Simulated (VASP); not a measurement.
# N in VASP: a series of runs

N is run at these levels: revPBE; tasks: single point.

All numbers are computed with VASP 6.6.1; they aren't measurements. Logs are shortened: lines on timing, memory, paths and dates and some standing lists are left out, and cuts for length are marked.

## 1. The cell of the first run

The cell holds a single atom in a box, 1 atom: a = 14.000 Å, b = 14.400 Å, c = 14.800 Å, α = 90.00°, β = 90.00°, γ = 90.00°.

## 2. Single point, revPBE, collinear spin, ferromagnetic start

File INCAR:

```
PREC = Accurate ; ENCUT = 520
EDIFF = 1E-6 ; ISMEAR = -1
SIGMA = 0.01 ; LREAL = F
LASPH = T ; NELM = 200
ALGO = Normal ; ISIF = 2
LWAVE = F ; LCHARG = F
ISPIN = 2 ; MAGMOM = 3
LORBIT = 11 ; GGA = RE
ISYM = 0 ; NBANDS = 12
GGA_COMPAT = F
```

File KPOINTS:

```
regular mesh
0
Gamma
  1 1 1
```

File POSCAR:

```
N
1.0
   14.0000000000      0.0000000000      0.0000000000
    0.0000000000     14.4000000000      0.0000000000
    0.0000000000      0.0000000000     14.8000000000
N
1
Direct
    0.5000000000      0.5000000000      0.5000000000
```

Potentials or basis: VASP PAW PBE potentials, release 64 (N).

The run is started by

```sh
cat potpaw_PBE.64/N/POTCAR > POTCAR
mpirun -np 1 vasp_gam > vasp.out
```

OUTCAR:

```text
PREC = Accurate
   ENCUT = 520
   EDIFF = 1E-6
   ISMEAR = -1
   LREAL = F
   LASPH = T
   NELM = 200
   ISIF = 2
   ISPIN = 2
   LORBIT = 11
   GGA = RE
   ISYM = 0

 ion  position               nearest neighbor table
   1  0.500  0.500  0.500-

IMPORTANT INFORMATION: All symmetrisations will be switched off!
NOSYMM: (Re-)initialisation of all symmetry stuff for point group C_1.

----------------------------------------------------------------------------------------

                                     Primitive cell

  volume of cell :    2983.6800

  direct lattice vectors                    reciprocal lattice vectors
    14.000000000  0.000000000  0.000000000     0.071428571  0.000000000  0.000000000
     0.000000000 14.400000000  0.000000000     0.000000000  0.069444444  0.000000000
     0.000000000  0.000000000 14.800000000     0.000000000  0.000000000  0.067567568

  length of vectors
    14.000000000 14.400000000 14.800000000     0.071428571  0.069444444  0.067567568

  position of ions in fractional coordinates (direct lattice)
     0.500000000  0.500000000  0.500000000

  ion indices of the primitive-cell ions
   primitive index   ion index
                 1           1

----------------------------------------------------------------------------------------

 KPOINTS: regular mesh

Automatic generation of k-mesh.
 Grid dimensions read from file:
 generate k-points for:    1    1    1

 Generating k-lattice:

  Cartesian coordinates                     Fractional coordinates (reciprocal lattice)
     0.071428571  0.000000000  0.000000000     1.000000000  0.000000000  0.000000000
     0.000000000  0.069444444  0.000000000     0.000000000  1.000000000  0.000000000
     0.000000000  0.000000000  0.067567568     0.000000000  0.000000000  1.000000000

  Length of vectors
     0.071428571  0.069444444  0.067567568

  Shift w.r.t. Gamma in fractional coordinates (k-lattice)
     0.000000000  0.000000000  0.000000000

 Subroutine IBZKPT returns following result:
 ===========================================

 Found      1 irreducible k-points:

 Following reciprocal coordinates:
            Coordinates               Weight
  0.000000  0.000000  0.000000      1.000000
   k-points           NKPTS =      1   k-points in BZ     NKDIM =      1   number of bands    NBANDS=     12
   number of dos      NEDOS =    301   number of ions     NIONS =      1
   total plane-waves  NPLWV = ******
   dimension x,y,z NGX =   108 NGY =  108 NGZ =  112
   dimension x,y,z NGXF=   216 NGYF=  216 NGZF=  224
   ions per type =               1
   NGX,Y,Z   is equivalent  to a cutoff of  12.82, 12.47, 12.58 a.u.
   NGXF,Y,Z  is equivalent  to a cutoff of  25.65, 24.94, 25.16 a.u.
 SYSTEM =  unknown system
   PREC   = accura    normal or accurate (medium, high low for compatibility)
   ISTART =      0    job   : 0-new  1-cont  2-samecut
   ICHARG =      2    charge: 1-file 2-atom 10-const
   ISPIN  =      2    spin polarized calculation?
   LNONCOLLINEAR =      F non collinear calculations
   LSORBIT =      F    spin-orbit coupling
   LASPH  =      T    aspherical Exc in radial PAW
   ENCUT  =  520.0 eV  38.22 Ry    6.18 a.u.  26.03 26.77 27.52*2*pi/ulx,y,z
   NELM   =    200;   NELMIN=  2; NELMDL= -5     # of ELM steps
   EDIFF  = 0.1E-05   stopping-criterion for ELM
   LREAL  =      F    real-space projection
   EDIFFG = 0.1E-04   stopping-criterion for IOM
   NSW    =      0    number of steps for IOM
   IBRION =     -1    ionic relax: 0-MD 1-quasi-New 2-CG
   NFREE  =      0    steps in history (QN), initial steepest desc. (CG)
   ISIF   =      2    stress and relaxation
   ISYM   =      0    0-nonsym 1-usesym 2-fastsym
   POTIM  = 0.5000    time-step for ionic-motion
   TEBEG  =    0.0;   TEEND  =   0.0 temperature during run
   PSTRESS=    0.0 pullay stress
   NELECT =       5.0000    total number of electrons
   NUPDOWN=      -1.0000    fix difference up-down
   EMIN   =  10.00;   EMAX   =-10.00  energy-range for DOS
   EFERMI =   0.00;   METHOD = LEGACY
   ISMEAR =    -1;   SIGMA  =   0.01  broadening in eV -4-tet -1-fermi 0-gaus
   EFERMI_NEDOS =   21; number of points for ismear=-14 and -15
   IALGO  =     38    algorithm
   IMIX   =      4    mixing-type and parameters
     AMIX     =   0.40;   BMIX     =  1.00
     AMIX_MAG =   1.60;   BMIX_MAG =  1.00
  volume/ion in A,a.u.               =    2983.68     20134.87
  Fermi-wavevector in a.u.,A,eV,Ry     =   0.194453  0.367462  0.514462  0.037812
  Thomas-Fermi vector in A             =   0.940288
   LORBIT       =     11    0 simple, 1 ext, 2 COOP (PROOUT), +10 PAW based schemes
   GGA     = RE    functional components
   LHFCALC =     F    Hartree Fock is set to
   AEXX    =    0.0000 exact exchange contribution
   IVDW    =     0    specifies the selected vdW correction
   LEPSILON=     F    determine dielectric tensor
   LRPA    =     F    only Hartree local field effects (RPA)
 spin polarized calculation
  energy-cutoff  :      520.00
  volume of cell :     2983.68
 maximum number of plane-waves:     40220
 NGX is ok and might be reduce to   108

 number of electron       4.9999999 magnetization       2.9999997

 Free energy of the ion-electron system (eV)
  ---------------------------------------------------
  ext. energy  EPLUGINS =         0.00000000
  ---------------------------------------------------
  free energy    TOTEN  =        -3.18005323 eV

  energy without entropy =       -3.18005323  energy(sigma->0) =       -3.18005323

 E-fermi :  -7.9474     XC(G=0):  -0.1810

 val. band max:       -8.2266425189   @ k =   0.0000   0.0000   0.0000
 cond. band min:      -4.0056643432   @ k =   0.0000   0.0000   0.0000
 fundamental gap:      4.2209781757
 Fermi energy:        -7.9473770275

 spin component 1

 k-point     1 :       0.0000    0.0000    0.0000
  band No.  band energies     occupation
      1     -19.8801      1.00000
      2      -8.2266      1.00000
      3      -8.2266      1.00000
      4      -8.2266      1.00000
      5      -0.3969      0.00000
      6       0.2703      0.00000
      7       0.4746      0.00000
      8       0.5017      0.00000
      9       0.5314      0.00000
     10       0.6596      0.00000
     11       0.7075      0.00000
     12       1.1124      0.00000
 Fermi energy:        -7.9473770275

 spin component 2

 k-point     1 :       0.0000    0.0000    0.0000
  band No.  band energies     occupation
      1     -15.2578      1.00000
      2      -4.0057      0.00000
      3      -4.0057      0.00000
      4      -4.0056      0.00000
      5      -0.0607      0.00000
      6       0.5620      0.00000
      7       0.6592      0.00000
      8       0.6945      0.00000
      9       0.6960      0.00000
     10       0.7363      0.00000
     11       0.7488      0.00000
     12       1.3312      0.00000

------------------------ aborting loop because EDIFF is reached ----------------------------------------

  FORCE on cell =-STRESS in cart. coord.  units (eV):
  Direction    XX          YY          ZZ          XY          YZ          ZX
  --------------------------------------------------------------------------------------
  -------------------------------------------------------------------------------------
  Total       -0.0193963     -0.0188639     -0.0189792     -0.0000000     -0.0000002     -0.0000000
  in kB       -0.0104155     -0.0101295     -0.0101914     -0.0000000     -0.0000001     -0.0000000
  external PRESSURE =      -0.0102455 kB  Pullay stress =       0.0000000 kB

 VOLUME and BASIS-vectors are now :
 -----------------------------------------------------------------------------
  energy-cutoff  :      520.00
  volume of cell :     2983.68
      direct lattice vectors                 reciprocal lattice vectors
    14.000000000  0.000000000  0.000000000     0.071428571  0.000000000  0.000000000
     0.000000000 14.400000000  0.000000000     0.000000000  0.069444444  0.000000000
     0.000000000  0.000000000 14.800000000     0.000000000  0.000000000  0.067567568

 POSITION                                       TOTAL-FORCE (eV/Angst)
 -----------------------------------------------------------------------------------
      7.00000      7.20000      7.40000         0.000000     -0.000000     -0.000000
 -----------------------------------------------------------------------------------
    total drift:                                0.000000     -0.000000     -0.000000

  FREE ENERGIE OF THE ION-ELECTRON SYSTEM (eV)
  ---------------------------------------------------
  free  energy   TOTEN  =        -3.1800532281 eV

  energy  without entropy=       -3.1800532281  energy(sigma->0) =       -3.18005323

 total charge

# of ion       s       p       d       tot
------------------------------------------
    1        1.369   1.909   0.000   3.278

 magnetization (x)

# of ion       s       p       d       tot
------------------------------------------
    1        0.037   1.909   0.000   1.946
```

Wall time 9.4 min (1 thread of Intel Xeon 8481C, shared host); peak memory 2.7 GiB.

Results:

```yaml
Free_energy: -3.1801 eV
Pressure: 0.0 GPa
Band_gap_on_the_k_mesh: 4.22 eV
Net_moment: 3.00 μB per cell
Site_moments: N +1.95 μB
Valence_electrons_inside_the_program's_atomic_spheres: N 3.28
```

Levels at points of the mesh, in eV from the valence-band top:
Spin up:
| k point | band 1 | band 2 | band 3 | band 4 | band 5 | band 6 | band 7 | band 8 |
| --- | --- | --- | --- | --- | --- | --- | --- | --- |
| (0.00, 0.00, 0.00) | -11.65 | 0.00 | 0.00 | 0.00 | 7.83 | 8.50 | 8.70 | 8.73 |
Spin down:
```tsv
k point	band 1	band 2	band 3	band 4
(0.00, 0.00, 0.00)	-7.03	4.22	4.22	4.22
```

Caveat: the PAW data sets were made with another functional, which shifts forces and pressure a little.

## 3. Single point, revPBE, collinear spin, ferromagnetic start

File INCAR:

```
SYSTEM = N
PREC = Accurate ; ENCUT = 520
EDIFF = 1E-6 ; ISMEAR = -1
SIGMA = 0.01 ; LREAL = .False.
LASPH = .True. ; NELM = 200
ALGO = Normal ; ISIF = 2
LWAVE = .False. ; LCHARG = .True.
ISPIN = 2 ; MAGMOM = 1
LORBIT = 11 ; GGA = RE
LELF = .True. ; LVHAR = .True.
NBANDS = 12 ; ISYM = 0
GGA_COMPAT = .False.
```

File KPOINTS:

```
Automatic mesh
0
Gamma
  1 1 1
  0 0 0
```

POSCAR is that of step 2.

Potentials or basis: VASP PAW PBE potentials, release 64 (N).

The run is started by

```sh
cat potpaw_PBE.64/N/POTCAR > POTCAR
mpirun -np 1 vasp_gam > vasp.out
```

Wall time 9 min (1 thread of Intel Xeon (Emerald Rapids), shared host); peak memory 2.7 GiB.

It converged, with:

```yaml
Free_energy: -3.1801 eV
Pressure: 0.0 GPa
Band_gap_on_the_k_mesh: 4.22 eV
Net_moment: 3.00 μB per cell
Site_moments: N +1.95 μB
Valence_electrons_inside_the_program's_atomic_spheres: N 3.28
```

Levels at points of the mesh, in eV from the valence-band top:
Spin up:
```csv
k point,band 2,band 3,band 4,band 5,band 6,band 7
"(0.00, 0.00, 0.00)",0.00,0.00,0.00,7.83,8.52,8.69
```
Spin down:
| k point | band 1 | band 2 | band 3 | band 4 | band 5 |
| --- | --- | --- | --- | --- | --- |
| (0.00, 0.00, 0.00) | -7.03 | 4.22 | 4.22 | 4.22 | 8.16 |

Caveat: the PAW data sets were made with another functional, which shifts forces and pressure a little.
